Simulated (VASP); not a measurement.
# BeCdO2 (P-4m2) in VASP: single point with PBE

Aim: the single point of BeCdO2 with PBE.

Program: VASP 6.6.1. These are calculated values, not measurements. Logs are shortened: lines on timing, memory, paths and dates and some standing lists are left out, and cuts for length are marked.

**1. The cell of the first run**

Symmetry: P-4m2, No. 115, tetragonal system. Conventional cell: a = 3.022 Å, b = 3.022 Å, c = 4.841 Å, α = 90.00°, β = 90.00°, γ = 90.00°. Within 2.3 Å of Be (site symmetry -4m2) lie 4 O at 1.72 Å. Within 2.9 Å of Cd (site symmetry -4m2) lie 4 O at 2.19 Å. O (site symmetry 2mm) has 2 Be at 1.72 Å and 2 Cd at 2.19 Å within 2.3 Å.

**2. Single point, PBE**

Input file INCAR:

```
SYSTEM = BeCdO2
PREC     = Accurate       ! precision mode
ENCUT    = 600            ! plane-wave cutoff, eV
EDIFF    = 1E-6           ! SCF threshold, eV
ISMEAR   = 0              ! smearing method
SIGMA    = 0.15           ! smearing width, eV
LREAL    = .False.        ! projectors in reciprocal space
LASPH    = .True.         ! aspherical terms in the spheres
NELM     = 120            ! most SCF steps
ALGO     = Normal         ! electronic algorithm
ISIF     = 2              ! what is computed and relaxed
LWAVE    = .False.        ! write WAVECAR
LCHARG   = .True.         ! write CHGCAR
GGA      = PE             ! functional
LELF     = .True.         ! ELF
LVHAR    = .True.       
NBANDS   = 21             ! bands
GGA_COMPAT= .False.
```

Input file KPOINTS:

```
regular mesh
0
Gamma
  4 4 3
  0 0 0
```

Input file POSCAR:

```
BeCdO2
1.0
    3.0217055502      0.0000000000      0.0000000000
    0.0000000000      3.0217055502      0.0000000000
    0.0000000000      0.0000000000      4.8405338344
Be Cd O
1 1 2
Direct
    0.0000000000      0.0000000000      0.0000000000
    0.5000000000      0.5000000000      0.5000000000
    0.0000000000      0.5000000000      0.1716119314
    0.5000000000      0.0000000000      0.8283880686
```

Potentials or basis: VASP PAW PBE potentials, release 64 (Be, Cd, O).

Started as:

```bash
$ cat potpaw_PBE.64/Be/POTCAR potpaw_PBE.64/Cd/POTCAR potpaw_PBE.64/O/POTCAR > POTCAR
$ mpirun -np 1 vasp_std > vasp.out
```

OUTCAR:

```text
SYSTEM = BeCdO2
   PREC = Accurate
   ENCUT = 600
   EDIFF = 1E-6
   ISMEAR = 0
   LREAL = .False.
   LASPH = .True.
   NELM = 120
   ISIF = 2
   GGA = PE

 ion  position               nearest neighbor table
   1  0.000  0.000  0.000-   3 1.72   4 1.72   3 1.72   4 1.72
   2  0.500  0.500  0.500-   3 2.19   4 2.19   4 2.19   3 2.19
   3  0.000  0.500  0.172-   1 1.72   1 1.72   2 2.19   2 2.19
   4  0.500  0.000  0.828-   1 1.72   1 1.72   2 2.19   2 2.19

  LATTYP: Found a simple tetragonal cell.
 ALAT       =     3.0217055502
 C/A-ratio  =     1.6019210853

  Lattice vectors:

 A1 = (   3.0217055502,   0.0000000000,   0.0000000000)
 A2 = (   0.0000000000,   3.0217055502,   0.0000000000)
 A3 = (   0.0000000000,   0.0000000000,   4.8405338344)

Analysis of symmetry for initial positions (statically):
=====================================================================
 Subroutine PRICEL returns:
 Original cell was already a primitive cell.

 Routine SETGRP: Setting up the symmetry group for a
 simple tetragonal supercell.

 Subroutine GETGRP returns: Found  8 space group operations
 (whereof  8 operations were pure point group operations)
 out of a pool of 16 trial point group operations.

The static configuration has the point symmetry D_2d.

Analysis of symmetry for dynamics (positions and initial velocities):
=====================================================================
 Subroutine PRICEL returns:
 Original cell was already a primitive cell.

 Routine SETGRP: Setting up the symmetry group for a
 simple tetragonal supercell.

 Subroutine GETGRP returns: Found  8 space group operations
 (whereof  8 operations were pure point group operations)
 out of a pool of 16 trial point group operations.

The dynamic configuration has the point symmetry D_2d.

 Subroutine INISYM returns: Found  8 space group operations
 (whereof  8 operations are pure point group operations),
 and found     1 'primitive' translations

----------------------------------------------------------------------------------------

                                     Primitive cell

  volume of cell :      44.1975

  direct lattice vectors                    reciprocal lattice vectors
     3.021705550  0.000000000  0.000000000     0.330938929  0.000000000  0.000000000
     0.000000000  3.021705550  0.000000000     0.000000000  0.330938929  0.000000000
     0.000000000  0.000000000  4.840533834     0.000000000  0.000000000  0.206588784

  length of vectors
     3.021705550  3.021705550  4.840533834     0.330938929  0.330938929  0.206588784

  position of ions in fractional coordinates (direct lattice)
     0.000000000  0.000000000  0.000000000
     0.500000000  0.500000000  0.500000000
     0.000000000  0.500000000  0.171611931
     0.500000000  0.000000000  0.828388069

  ion indices of the primitive-cell ions
   primitive index   ion index
                 1           1
                 2           2
                 3           3
                 4           4

----------------------------------------------------------------------------------------

 KPOINTS: regular mesh

Automatic generation of k-mesh.
 Grid dimensions read from file:
 generate k-points for:    4    4    3

 Generating k-lattice:

  Cartesian coordinates                     Fractional coordinates (reciprocal lattice)
     0.082734732  0.000000000  0.000000000     0.250000000  0.000000000  0.000000000
     0.000000000  0.082734732  0.000000000     0.000000000  0.250000000  0.000000000
     0.000000000  0.000000000  0.068862928     0.000000000  0.000000000  0.333333333

  Length of vectors
     0.082734732  0.082734732  0.068862928

  Shift w.r.t. Gamma in fractional coordinates (k-lattice)
     0.000000000  0.000000000  0.000000000

 Subroutine IBZKPT returns following result:
 ===========================================

 Found     12 irreducible k-points:

 Following reciprocal coordinates:
            Coordinates               Weight
  0.000000  0.000000  0.000000      1.000000
  0.250000  0.000000  0.000000      4.000000
  0.500000  0.000000  0.000000      2.000000
  0.250000  0.250000  0.000000      4.000000
  0.500000  0.250000  0.000000      4.000000
  0.500000  0.500000  0.000000      1.000000
  0.000000  0.000000  0.333333      2.000000
  0.250000  0.000000  0.333333      8.000000
  0.500000  0.000000  0.333333      4.000000
  0.250000  0.250000  0.333333      8.000000
  0.500000  0.250000  0.333333      8.000000
  0.500000  0.500000  0.333333      2.000000
   k-points           NKPTS =     12   k-points in BZ     NKDIM =     12   number of bands    NBANDS=     21
   number of dos      NEDOS =    301   number of ions     NIONS =      4
   total plane-waves  NPLWV =  23040
   dimension x,y,z NGX =    24 NGY =   24 NGZ =   40
   dimension x,y,z NGXF=    48 NGYF=   48 NGZF=   80
   ions per type =               1   1   2
   NGX,Y,Z   is equivalent  to a cutoff of  13.20, 13.20, 13.74 a.u.
   NGXF,Y,Z  is equivalent  to a cutoff of  26.41, 26.41, 27.48 a.u.
 SYSTEM =  BeCdO2
   PREC   = accura    normal or accurate (medium, high low for compatibility)
   ISTART =      0    job   : 0-new  1-cont  2-samecut
   ICHARG =      2    charge: 1-file 2-atom 10-const
   ISPIN  =      1    spin polarized calculation?
   LNONCOLLINEAR =      F non collinear calculations
   LSORBIT =      F    spin-orbit coupling
   LASPH  =      T    aspherical Exc in radial PAW
   ENCUT  =  600.0 eV  44.10 Ry    6.64 a.u.   6.04  6.04  9.67*2*pi/ulx,y,z
   NELM   =    120;   NELMIN=  2; NELMDL= -5     # of ELM steps
   EDIFF  = 0.1E-05   stopping-criterion for ELM
   LREAL  =      F    real-space projection
   EDIFFG = 0.1E-04   stopping-criterion for IOM
   NSW    =      0    number of steps for IOM
   IBRION =     -1    ionic relax: 0-MD 1-quasi-New 2-CG
   NFREE  =      0    steps in history (QN), initial steepest desc. (CG)
   ISIF   =      2    stress and relaxation
   ISYM   =      2    0-nonsym 1-usesym 2-fastsym
   POTIM  = 0.5000    time-step for ionic-motion
   TEBEG  =    0.0;   TEEND  =   0.0 temperature during run
   PSTRESS=    0.0 pullay stress
   NELECT =      26.0000    total number of electrons
   NUPDOWN=      -1.0000    fix difference up-down
   EMIN   =  10.00;   EMAX   =-10.00  energy-range for DOS
   EFERMI =   0.00;   METHOD = LEGACY
   ISMEAR =     0;   SIGMA  =   0.15  broadening in eV -4-tet -1-fermi 0-gaus
   EFERMI_NEDOS =   21; number of points for ismear=-14 and -15
   IALGO  =     38    algorithm
   IMIX   =      4    mixing-type and parameters
     AMIX     =   0.40;   BMIX     =  1.00
     AMIX_MAG =   1.60;   BMIX_MAG =  1.00
  volume/ion in A,a.u.               =      11.05        74.56
  Fermi-wavevector in a.u.,A,eV,Ry     =   1.371724  2.592183 25.601089  1.881627
  Thomas-Fermi vector in A             =   2.497395
   LORBIT       =      0    0 simple, 1 ext, 2 COOP (PROOUT), +10 PAW based schemes
   GGA     = PE    functional components
   LHFCALC =     F    Hartree Fock is set to
   AEXX    =    0.0000 exact exchange contribution
   IVDW    =     0    specifies the selected vdW correction
   LEPSILON=     F    determine dielectric tensor
   LRPA    =     F    only Hartree local field effects (RPA)
 non-spin polarized calculation
 Gauss-broadening in eV      SIGMA  =   0.15
  energy-cutoff  :      600.00
  volume of cell :       44.20
 maximum number of plane-waves:      1492
   NGX = 13   NGY = 13   NGZ = 19

 number of electron      26.0000002 magnetization

 Free energy of the ion-electron system (eV)
  ---------------------------------------------------
  ext. energy  EPLUGINS =         0.00000000
  ---------------------------------------------------
  free energy    TOTEN  =       -21.03202223 eV

  energy without entropy =      -21.03202187  energy(sigma->0) =      -21.03202205

 E-fermi :   2.5851     XC(G=0): -10.9155

 val. band max:        2.1134464088   @ k =   0.0000   0.0000   0.0000
 cond. band min:       3.0405469185   @ k =   0.0000   0.0000   0.0000
 fundamental gap:      0.9271005098
 Fermi energy:         2.5850656653

 k-point     1 :       0.0000    0.0000    0.0000
  band No.  band energies     occupation
      1     -15.7991      2.00000
      2     -14.4485      2.00000
      3      -5.6955      2.00000
      4      -5.3024      2.00000
      5      -4.7675      2.00000
      6      -4.7675      2.00000
[... 13 lines left out ...]
     20      15.6853      0.00000
     21      17.5234      0.00000

 k-point     2 :       0.2500    0.0000    0.0000
  band No.  band energies     occupation
      1     -15.4859      2.00000
      2     -14.5042      2.00000
      3      -5.5864      2.00000
      4      -5.0782      2.00000
      5      -4.7893      2.00000
      6      -4.7206      2.00000
[... 13 lines left out ...]
     20      16.2049      0.00000
     21      17.4208      0.00000

 k-point     3 :       0.5000    0.0000    0.0000
  band No.  band energies     occupation
      1     -14.8708      2.00000
      2     -14.8532      2.00000
      3      -5.5689      2.00000
      4      -5.4362      2.00000
      5      -4.8390      2.00000
      6      -4.6675      2.00000
[... 13 lines left out ...]
     20      15.5356      0.00000
     21      19.1189      0.00000

 k-point     4 :       0.2500    0.2500    0.0000
  band No.  band energies     occupation
      1     -15.2214      2.00000
      2     -14.5090      2.00000
      3      -5.2604      2.00000
      4      -5.0589      2.00000
      5      -5.0417      2.00000
      6      -4.8730      2.00000
[... 13 lines left out ...]
     20      15.8703      0.00000
     21      16.3562      0.00000

 k-point     5 :       0.5000    0.2500    0.0000
  band No.  band energies     occupation
      1     -14.7340      2.00000
      2     -14.7270      2.00000
      3      -5.4320      2.00000
      4      -5.2137      2.00000
      5      -5.1232      2.00000
      6      -4.7623      2.00000
[... 13 lines left out ...]
     20      16.4982      0.00000
     21      16.7879      0.00000

 k-point     6 :       0.5000    0.5000    0.0000
  band No.  band energies     occupation
      1     -14.5938      2.00000
      2     -14.5938      2.00000
      3      -5.7650      2.00000
      4      -5.0089      2.00000
      5      -5.0089      2.00000
      6      -4.9070      2.00000
[... 13 lines left out ...]
     20      15.5376      0.00000
     21      17.2493      0.00000

 k-point     7 :       0.0000    0.0000    0.3333
  band No.  band energies     occupation
      1     -15.6658      2.00000
      2     -14.6054      2.00000
      3      -5.8846      2.00000
      4      -5.2345      2.00000
      5      -4.8295      2.00000
      6      -4.8295      2.00000
[... 13 lines left out ...]
     20      16.4763      0.00000
     21      17.7706      0.00000

 k-point     8 :       0.2500    0.0000    0.3333
  band No.  band energies     occupation
      1     -15.3915      2.00000
      2     -14.6013      2.00000
      3      -5.6571      2.00000
      4      -5.0485      2.00000
      5      -4.7958      2.00000
      6      -4.7617      2.00000
[... 13 lines left out ...]
     20      16.5956      0.00000
     21      17.7214      0.00000

 k-point     9 :       0.5000    0.0000    0.3333
  band No.  band energies     occupation
      1     -14.8597      2.00000
      2     -14.8504      2.00000
      3      -5.5229      2.00000
      4      -5.0889      2.00000
      5      -4.8321      2.00000
      6      -4.6834      2.00000
[... 13 lines left out ...]
     20      16.5566      0.00000
     21      18.2864      0.00000

 k-point    10 :       0.2500    0.2500    0.3333
  band No.  band energies     occupation
      1     -15.1581      2.00000
      2     -14.5722      2.00000
      3      -5.2245      2.00000
      4      -5.0409      2.00000
      5      -5.0259      2.00000
      6      -4.8512      2.00000
[... 13 lines left out ...]
     20      16.2642      0.00000
     21      16.7991      0.00000

 k-point    11 :       0.5000    0.2500    0.3333
  band No.  band energies     occupation
      1     -14.7339      2.00000
      2     -14.7271      2.00000
      3      -5.3476      2.00000
      4      -5.0329      2.00000
      5      -4.9279      2.00000
      6      -4.7705      2.00000
[... 13 lines left out ...]
     20      15.9723      0.00000
     21      16.8191      0.00000

 k-point    12 :       0.5000    0.5000    0.3333
  band No.  band energies     occupation
      1     -14.6011      2.00000
      2     -14.6011      2.00000
      3      -5.7071      2.00000
      4      -4.8421      2.00000
      5      -4.8421      2.00000
      6      -4.7298      2.00000
[... 13 lines left out ...]
     20      16.5960      0.00000
     21      17.3470      0.00000

------------------------ aborting loop because EDIFF is reached ----------------------------------------

  FORCE on cell =-STRESS in cart. coord.  units (eV):
  Direction    XX          YY          ZZ          XY          YZ          ZX
  --------------------------------------------------------------------------------------
  -------------------------------------------------------------------------------------
  Total        0.1613140      0.1613140      0.3615371      0.0000000      0.0000000      0.0000000
  in kB        5.8477002      5.8477002     13.1058700      0.0000000      0.0000000      0.0000000
  external PRESSURE =       8.2670901 kB  Pullay stress =       0.0000000 kB

 VOLUME and BASIS-vectors are now :
 -----------------------------------------------------------------------------
  energy-cutoff  :      600.00
  volume of cell :       44.20
      direct lattice vectors                 reciprocal lattice vectors
     3.021705550  0.000000000  0.000000000     0.330938929  0.000000000  0.000000000
     0.000000000  3.021705550  0.000000000     0.000000000  0.330938929  0.000000000
     0.000000000  0.000000000  4.840533834     0.000000000  0.000000000  0.206588784

 POSITION                                       TOTAL-FORCE (eV/Angst)
 -----------------------------------------------------------------------------------
      0.00000      0.00000      0.00000         0.000000     -0.000000      0.000000
      1.51085      1.51085      2.42027        -0.000000      0.000000      0.000000
      0.00000      1.51085      0.83069         0.000000     -0.000000     -0.104565
      1.51085      0.00000      4.00984         0.000000     -0.000000      0.104565
 -----------------------------------------------------------------------------------
    total drift:                                0.000000      0.000000     -0.000000

  FREE ENERGIE OF THE ION-ELECTRON SYSTEM (eV)
  ---------------------------------------------------
  free  energy   TOTEN  =       -21.0320222254 eV

  energy  without entropy=      -21.0320218705  energy(sigma->0) =      -21.03202205
```

Run time: 9.3 s. Hardware: 1 thread of Intel Xeon 8481C, shared host; peak memory 0.16 GiB.

What came out:

- Free energy: -21.0320 eV
- Pressure: 0.8 GPa
- Largest force: 0.105 eV/Å
- Band gap on the k mesh: 0.93 eV

Forces on the atoms (eV/Å):
```
Be   0.000  0.000  0.000
Cd   0.000  0.000  0.000
O    0.000  0.000 -0.105
O    0.000  0.000  0.105
```

Stress tensor (GPa, compression positive):
```
0.58 0.00 0.00
0.00 0.58 0.00
0.00 0.00 1.31
```

Levels at points of the mesh, in eV from the valence-band top:
```
           k point  band 11  band 12  band 13  band 14  band 15  band 16
(0.00, 0.00, 0.00)    -1.59     0.00     0.00     0.93     6.34    10.95
(0.50, 0.00, 0.00)    -2.24    -2.15    -0.32     4.70     5.24     9.08
(0.50, 0.50, 0.00)    -1.97    -1.97    -1.51     5.12     5.12     8.39
```

Caveat: the k points lie up to 0.52 Å⁻¹ apart.
